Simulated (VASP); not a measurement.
# PbS (Fm-3m) in VASP: notebook

The runs below take PbS through single point, relaxation of cell and atoms, with LDA.

Everything below comes from runs of VASP 6.6.1. Logs are shortened: lines on timing, memory, paths and dates and some standing lists are left out, and cuts for length are marked.

### 1 The cell of the first run

The structure is cubic, space group Fm-3m (No. 225). Conventional cell: a = 5.846 Å, b = 5.846 Å, c = 5.846 Å, α = 90.00°, β = 90.00°, γ = 90.00°. Pb (site symmetry m-3m) has 6 S at 2.92 Å within 3.9 Å. Within 3.9 Å of S (site symmetry m-3m) lie 6 Pb at 2.92 Å.

### 2 Single point, LDA

INCAR reads:

```
SYSTEM = PbS
PREC = Accurate ; ENCUT = 500
EDIFF = 1E-6 ; ISMEAR = 0
SIGMA = 0.01 ; LREAL = .FALSE.
LASPH = .TRUE. ; NELM = 120
ALGO = Normal ; ISIF = 2
LWAVE = .FALSE. ; LCHARG = .FALSE.
NBANDS = 17 ; GGA_COMPAT = .FALSE.
```

KPOINTS reads:

```
Automatic mesh
0
G
  10 10 10
  0 0 0
```

POSCAR reads:

```
PbS
1.0
    0.0000000000      2.9231361990      2.9231361990
    2.9231361990      0.0000000000      2.9231361990
    2.9231361990      2.9231361990      0.0000000000
Pb S
1 1
Direct
    0.0000000000      0.0000000000      0.0000000000
    0.5000000000      0.5000000000      0.5000000000
```

Potentials or basis: VASP PAW LDA potentials, release 64 (Pb_d, S).

Command:

```console
$ cat potpaw_LDA.64/Pb_d/POTCAR potpaw_LDA.64/S/POTCAR > POTCAR
$ mpirun -np 1 vasp_std > vasp.out
```

OUTCAR:

```text
SYSTEM = PbS
   PREC = Accurate
   ENCUT = 500
   EDIFF = 1E-6
   ISMEAR = 0
   LREAL = .FALSE.
   LASPH = .TRUE.
   NELM = 120
   ISIF = 2

 ion  position               nearest neighbor table
   1  0.000  0.000  0.000-   2 2.92   2 2.92   2 2.92   2 2.92   2 2.92   2 2.92
   2  0.500  0.500  0.500-   1 2.92   1 2.92   1 2.92   1 2.92   1 2.92   1 2.92

  LATTYP: Found a face centered cubic cell.
 ALAT       =     5.8462723980

  Lattice vectors:

 A1 = (   0.0000000000,   2.9231361990,   2.9231361990)
 A2 = (   2.9231361990,   0.0000000000,   2.9231361990)
 A3 = (   2.9231361990,   2.9231361990,   0.0000000000)

Analysis of symmetry for initial positions (statically):
=====================================================================
 Subroutine PRICEL returns:
 Original cell was already a primitive cell.

 Routine SETGRP: Setting up the symmetry group for a
 face centered cubic supercell.

 Subroutine GETGRP returns: Found 48 space group operations
 (whereof 48 operations were pure point group operations)
 out of a pool of 48 trial point group operations.

The static configuration has the point symmetry O_h .

Analysis of symmetry for dynamics (positions and initial velocities):
=====================================================================
 Subroutine PRICEL returns:
 Original cell was already a primitive cell.

 Routine SETGRP: Setting up the symmetry group for a
 face centered cubic supercell.

 Subroutine GETGRP returns: Found 48 space group operations
 (whereof 48 operations were pure point group operations)
 out of a pool of 48 trial point group operations.

The dynamic configuration has the point symmetry O_h .

 Subroutine INISYM returns: Found 48 space group operations
 (whereof 48 operations are pure point group operations),
 and found     1 'primitive' translations

----------------------------------------------------------------------------------------

                                     Primitive cell

  volume of cell :      49.9548

  direct lattice vectors                    reciprocal lattice vectors
     0.000000000  2.923136199  2.923136199    -0.171049163  0.171049163  0.171049163
     2.923136199  0.000000000  2.923136199     0.171049163 -0.171049163  0.171049163
     2.923136199  2.923136199  0.000000000     0.171049163  0.171049163 -0.171049163

  length of vectors
     4.133938857  4.133938857  4.133938857     0.296265841  0.296265841  0.296265841

[... 78 lines left out ...]
   ENCUT  =  500.0 eV  36.75 Ry    6.06 a.u.   7.54  7.54  7.54*2*pi/ulx,y,z
   NELM   =    120;   NELMIN=  2; NELMDL= -5     # of ELM steps
   EDIFF  = 0.1E-05   stopping-criterion for ELM
   LREAL  =      F    real-space projection
   EDIFFG = 0.1E-04   stopping-criterion for IOM
   NSW    =      0    number of steps for IOM
   IBRION =     -1    ionic relax: 0-MD 1-quasi-New 2-CG
   NFREE  =      0    steps in history (QN), initial steepest desc. (CG)
   ISIF   =      2    stress and relaxation
   ISYM   =      2    0-nonsym 1-usesym 2-fastsym
   POTIM  = 0.5000    time-step for ionic-motion
   TEBEG  =    0.0;   TEEND  =   0.0 temperature during run
   PSTRESS=    0.0 pullay stress
   NELECT =      20.0000    total number of electrons
   NUPDOWN=      -1.0000    fix difference up-down
   EMIN   =  10.00;   EMAX   =-10.00  energy-range for DOS
   EFERMI =   0.00;   METHOD = LEGACY
   ISMEAR =     0;   SIGMA  =   0.01  broadening in eV -4-tet -1-fermi 0-gaus
   EFERMI_NEDOS =   21; number of points for ismear=-14 and -15
   IALGO  =     38    algorithm
   IMIX   =      4    mixing-type and parameters
     AMIX     =   0.40;   BMIX     =  1.00
     AMIX_MAG =   1.60;   BMIX_MAG =  1.00
  volume/ion in A,a.u.               =      24.98       168.56
  Fermi-wavevector in a.u.,A,eV,Ry     =   1.206588  2.280121 19.808115  1.455855
  Thomas-Fermi vector in A             =   2.342251
   LORBIT       =      0    0 simple, 1 ext, 2 COOP (PROOUT), +10 PAW based schemes
   GGA     = CA    functional components
   LHFCALC =     F    Hartree Fock is set to
   AEXX    =    0.0000 exact exchange contribution
   IVDW    =     0    specifies the selected vdW correction
   LEPSILON=     F    determine dielectric tensor
   LRPA    =     F    only Hartree local field effects (RPA)
 non-spin polarized calculation
 Gauss-broadening in eV      SIGMA  =   0.01
  energy-cutoff  :      500.00
  volume of cell :       49.95
 maximum number of plane-waves:      1295
   NGX = 15   NGY = 15   NGZ = 15

 number of electron      19.9999997 magnetization

 Free energy of the ion-electron system (eV)
  ---------------------------------------------------
  ext. energy  EPLUGINS =         0.00000000
  ---------------------------------------------------
  free energy    TOTEN  =        -9.99824998 eV

  energy without entropy =       -9.99824899  energy(sigma->0) =       -9.99824948

 E-fermi :   6.2618     XC(G=0): -10.2284

 val. band max:        6.2422532720   @ k =   0.5000   0.0000   0.0000
 cond. band min:       6.2813607844   @ k =   0.5000   0.0000   0.0000
 fundamental gap:      0.0391075124
 Fermi energy:         6.2618070237

 k-point     1 :       0.0000    0.0000    0.0000
  band No.  band energies     occupation
      1     -10.6722      2.00000
      2     -10.6722      2.00000
      3     -10.6722      2.00000
      4     -10.6646      2.00000
      5     -10.6646      2.00000
      6      -7.7890      2.00000
[... 457 lines left out ...]
      4     -10.6168      2.00000
      5     -10.6121      2.00000
      6      -6.3738      2.00000
[... 9 lines left out ...]
     16      17.2413      0.00000
     17      17.8151      0.00000

 [... further k-points ...]

------------------------ aborting loop because EDIFF is reached ----------------------------------------

  FORCE on cell =-STRESS in cart. coord.  units (eV):
  Direction    XX          YY          ZZ          XY          YZ          ZX
  --------------------------------------------------------------------------------------
  -------------------------------------------------------------------------------------
  Total        0.0163370      0.0163370      0.0163370      0.0000000      0.0000000      0.0000000
  in kB        0.5239707      0.5239707      0.5239707      0.0000000      0.0000000      0.0000000
  external PRESSURE =       0.5239707 kB  Pullay stress =       0.0000000 kB

 VOLUME and BASIS-vectors are now :
 -----------------------------------------------------------------------------
  energy-cutoff  :      500.00
  volume of cell :       49.95
      direct lattice vectors                 reciprocal lattice vectors
     0.000000000  2.923136199  2.923136199    -0.171049163  0.171049163  0.171049163
     2.923136199  0.000000000  2.923136199     0.171049163 -0.171049163  0.171049163
     2.923136199  2.923136199  0.000000000     0.171049163  0.171049163 -0.171049163

 POSITION                                       TOTAL-FORCE (eV/Angst)
 -----------------------------------------------------------------------------------
      0.00000      0.00000      0.00000         0.000000      0.000000     -0.000000
      2.92314      2.92314      2.92314        -0.000000     -0.000000      0.000000
 -----------------------------------------------------------------------------------
    total drift:                               -0.000000      0.000000      0.000000

  FREE ENERGIE OF THE ION-ELECTRON SYSTEM (eV)
  ---------------------------------------------------
  free  energy   TOTEN  =        -9.9982499760 eV

  energy  without entropy=       -9.9982489897  energy(sigma->0) =       -9.99824948
```

It took 27 s on 1 thread of Intel Xeon (Emerald Rapids), shared host; peak memory 0.17 GiB.

Results:

| Item | Value |
| --- | --- |
| Free energy | -9.9982 eV |
| Pressure | 0.1 GPa |
| Band gap on the k mesh | 0.04 eV |

Caveat: spin-orbit coupling is left out, which moves the levels of the heavy elements. A k mesh can miss the band edges.

### 3 Relaxation of cell and atoms, LDA

This run uses another cell than the first one, of 25.93 Å³/atom.

INCAR reads:

```
SYSTEM = PbS
PREC = Accurate
ENCUT = 500
EDIFF = 1E-7
ISMEAR = 0
SIGMA = 0.01
LREAL = .False.
LASPH = .True.
NELM = 120
ALGO = Normal
ISIF = 3
LWAVE = .False.
LCHARG = .False.
GGA = CA
IBRION = 2
NSW = 100
EDIFFG = -0.002
GGA_COMPAT = .False.
NELMIN = 4
```

KPOINTS reads:

```
Automatic mesh
0
Gamma
  10 10 10
  0 0 0
```

POSCAR reads:

```
PbS
1.0
    0.0000000000      2.9600000000      2.9600000000
    2.9600000000      0.0000000000      2.9600000000
    2.9600000000      2.9600000000      0.0000000000
Pb S
1 1
Direct
    0.0000000000      0.0000000000      0.0000000000
    0.5000000000      0.5000000000      0.5000000000
```

Potentials or basis: VASP PAW LDA potentials, release 64 (Pb_d, S).

Command:

```console
$ cat potpaw_LDA.64/Pb_d/POTCAR potpaw_LDA.64/S/POTCAR > POTCAR
$ mpirun -np 1 vasp_std > vasp.out
```

OUTCAR:

```text
SYSTEM = PbS
   PREC = Accurate
   ENCUT = 500
   EDIFF = 1E-7
   ISMEAR = 0
   LREAL = .False.
   LASPH = .True.
   NELM = 120
   ISIF = 3
   GGA = CA
   IBRION = 2
   NSW = 100
   EDIFFG = -0.002
   NELMIN = 4

 ion  position               nearest neighbor table
   1  0.000  0.000  0.000-   2 2.96   2 2.96   2 2.96   2 2.96   2 2.96   2 2.96
   2  0.500  0.500  0.500-   1 2.96   1 2.96   1 2.96   1 2.96   1 2.96   1 2.96

  LATTYP: Found a face centered cubic cell.
 ALAT       =     5.9200000000

  Lattice vectors:

 A1 = (   0.0000000000,   2.9600000000,   2.9600000000)
 A2 = (   2.9600000000,   0.0000000000,   2.9600000000)
 A3 = (   2.9600000000,   2.9600000000,   0.0000000000)

Analysis of symmetry for initial positions (statically):
=====================================================================
 Subroutine PRICEL returns:
 Original cell was already a primitive cell.

 Routine SETGRP: Setting up the symmetry group for a
 face centered cubic supercell.

 Subroutine GETGRP returns: Found 48 space group operations
 (whereof 48 operations were pure point group operations)
 out of a pool of 48 trial point group operations.

The static configuration has the point symmetry O_h .

Analysis of symmetry for dynamics (positions and initial velocities):
=====================================================================
 Subroutine PRICEL returns:
 Original cell was already a primitive cell.

 Routine SETGRP: Setting up the symmetry group for a
 face centered cubic supercell.

 Subroutine GETGRP returns: Found 48 space group operations
 (whereof 48 operations were pure point group operations)
 out of a pool of 48 trial point group operations.

The dynamic configuration has the point symmetry O_h .

 Subroutine INISYM returns: Found 48 space group operations
 (whereof 48 operations are pure point group operations),
[... 148 lines left out ...]

  FORCE on cell =-STRESS in cart. coord.  units (eV):
  Direction    XX          YY          ZZ          XY          YZ          ZX
  --------------------------------------------------------------------------------------
  -------------------------------------------------------------------------------------
  Total       -0.7174567     -0.7174567     -0.7174567      0.0000000     -0.0000000     -0.0000000
  in kB      -22.1616032    -22.1616032    -22.1616032      0.0000000     -0.0000000     -0.0000000
  external PRESSURE =     -22.1616032 kB  Pullay stress =       0.0000000 kB
[... 89 lines left out ...]
  FREE ENERGIE OF THE ION-ELECTRON SYSTEM (eV)
  ---------------------------------------------------
  free  energy   TOTEN  =        -9.9990978543 eV

  energy  without entropy=       -9.9990972974  energy(sigma->0) =       -9.99909758

[... ionic steps 4 to 14 ...]

--------------------------------------- Ionic step       15  -------------------------------------------

 number of electron      19.9999997 magnetization

------------------------ aborting loop because EDIFF is reached ----------------------------------------
[... 67 lines left out ...]
--------------------------------------- Ionic step       17  -------------------------------------------

 number of electron      19.9999997 magnetization

 Free energy of the ion-electron system (eV)
  ---------------------------------------------------
  ext. energy  EPLUGINS =         0.00000000
  ---------------------------------------------------
  free energy    TOTEN  =        -9.99909865 eV

  energy without entropy =       -9.99909824  energy(sigma->0) =       -9.99909844

 E-fermi :   6.2484     XC(G=0): -10.2237

 val. band max:        6.2267281222   @ k =   0.5000   0.0000   0.0000
 cond. band min:       6.2700588109   @ k =   0.5000   0.0000   0.0000
 fundamental gap:      0.0433306887
 Fermi energy:         6.2483934637

 k-point     1 :       0.0000    0.0000    0.0000
  band No.  band energies     occupation
      1     -10.6841      2.00000
      2     -10.6841      2.00000
      3     -10.6841      2.00000
      4     -10.6764      2.00000
      5     -10.6764      2.00000
      6      -7.7934      2.00000
      7       0.1706      2.00000
      8       3.7964      2.00000
      9       3.7964      2.00000
     10       3.7964      2.00000
     11      11.3671      0.00000
     12      11.3671      0.00000
     13      11.3671      0.00000
     14      12.7094      0.00000
[... 377 lines left out ...]
      1     -10.8094      2.00000
      2     -10.7050      2.00000
      3     -10.6582      2.00000
      4     -10.6288      2.00000
      5     -10.6241      2.00000
      6      -6.3813      2.00000
      7      -1.6085      2.00000
      8       2.2711      2.00000
      9       2.7761      2.00000
     10       3.0005      2.00000
     11       9.8226      0.00000
     12      10.2021      0.00000
     13      11.0838      0.00000
     14      11.5389      0.00000

 [... further k-points ...]

------------------------ aborting loop because EDIFF is reached ----------------------------------------

  FORCE on cell =-STRESS in cart. coord.  units (eV):
  Direction    XX          YY          ZZ          XY          YZ          ZX
  --------------------------------------------------------------------------------------
  -------------------------------------------------------------------------------------
  Total       -0.0029096     -0.0029096     -0.0029096      0.0000000      0.0000000      0.0000000
  in kB       -0.0932239     -0.0932239     -0.0932239      0.0000000      0.0000000      0.0000000
  external PRESSURE =      -0.0932239 kB  Pullay stress =       0.0000000 kB
[... 17 lines left out ...]
  FREE ENERGIE OF THE ION-ELECTRON SYSTEM (eV)
  ---------------------------------------------------
  free  energy   TOTEN  =        -9.9990986487 eV

  energy  without entropy=       -9.9990982356  energy(sigma->0) =       -9.99909844

 reached required accuracy - stopping structural energy minimisation
```

OSZICAR:

```text
N       E                     dE             d eps       ncg     rms          rms(c)
DAV:   1     0.155649053593E+03    0.15565E+03   -0.96803E+03  1332   0.144E+03
DAV:   2     0.288928107005E+01   -0.15276E+03   -0.14943E+03  1370   0.351E+02
DAV:   3    -0.100937970980E+02   -0.12983E+02   -0.12857E+02  1736   0.106E+02
DAV:   4    -0.104244214519E+02   -0.33062E+00   -0.33037E+00  1432   0.198E+01
[... 109 lines left out ...]
       N       E                     dE             d eps       ncg     rms          rms(c)
DAV:   1    -0.999910524656E+01   -0.71774E-05   -0.20666E-04  1622   0.273E-01    0.149E-02
DAV:   2    -0.999909951842E+01    0.57281E-05   -0.12422E-05  1622   0.667E-02    0.508E-03
DAV:   3    -0.999909864629E+01    0.87213E-06   -0.38117E-06  1622   0.363E-02    0.121E-03
DAV:   4    -0.999909864868E+01   -0.23917E-08   -0.79635E-08   670   0.290E-03
  17 F= -.99990986E+01 E0= -.99990984E+01  d E =-.185480E-05
```

CONTCAR:

```text
PbS
   1.00000000000000
     0.0000000000000000    2.9241168197456076    2.9241168197456076
     2.9241168197456076    0.0000000000000000    2.9241168197456076
     2.9241168197456076    2.9241168197456076   -0.0000000000000000
  Pb              S
     1     1
Direct
     1.0000000000000000    0.0000000000000000    1.0000000000000000
     0.5000000000000000    0.5000000000000000    0.5000000000000000

  0.00000000E+00  0.00000000E+00  0.00000000E+00
  0.00000000E+00  0.00000000E+00  0.00000000E+00
```

Wall time 2.2 min (1 thread of Intel Xeon (Emerald Rapids), shared host); peak memory 0.18 GiB.

What came out:

| Quantity | Value |
| --- | --- |
| Free energy | -9.9991 eV |
| Relaxed volume | 25.00 Å³/atom |
| Relaxed cell | a = 4.135 Å, b = 4.135 Å, c = 4.135 Å, α = 60.00°, β = 60.00°, γ = 60.00° |
| Space group after relaxing (to 0.1 Å) | Fm-3m (No. 225) |
| Energy gained by relaxing | 6.6 meV/atom |
| Ionic steps | 17 |
| Pressure after relaxing | 0.0 GPa |
| Band gap on the k mesh | 0.04 eV |

Step by step:
```csv
step,energy change (eV),largest force (eV/Å),pressure (GPa),volume (Å³)
1,0.0000,0.0000,-2.22,51.87
2,-0.0109,0.0000,0.96,49.22
3,-0.0133,0.0000,0.02,49.99
4,-0.0133,0.0000,-0.03,50.03
5,-0.0133,0.0000,-0.03,50.02
6,-0.0133,0.0000,-0.03,50.02
7,-0.0133,0.0000,-0.03,50.02
8,-0.0133,0.0000,-0.03,50.02
9,-0.0133,0.0000,-0.03,50.02
10,-0.0133,0.0000,-0.03,50.02
11,-0.0133,0.0000,-0.03,50.02
12,-0.0133,0.0000,-0.03,50.02
13,-0.0133,0.0000,-0.03,50.02
14,-0.0133,0.0000,-0.03,50.02
15,-0.0133,0.0000,-0.02,50.02
16,-0.0133,0.0000,-0.02,50.01
17,-0.0133,0.0000,-0.01,50.01
```

Final structure:
```
CELL_PARAMETERS angstrom
0.00000 2.92412 2.92412
2.92412 0.00000 2.92412
2.92412 2.92412 0.00000
ATOMIC_POSITIONS crystal
Pb 0.00000 0.00000 0.00000
S 0.50000 0.50000 0.50000
```

Caveat: spin-orbit coupling is left out, which moves the levels of the heavy elements.

[end of part 1 of 2]
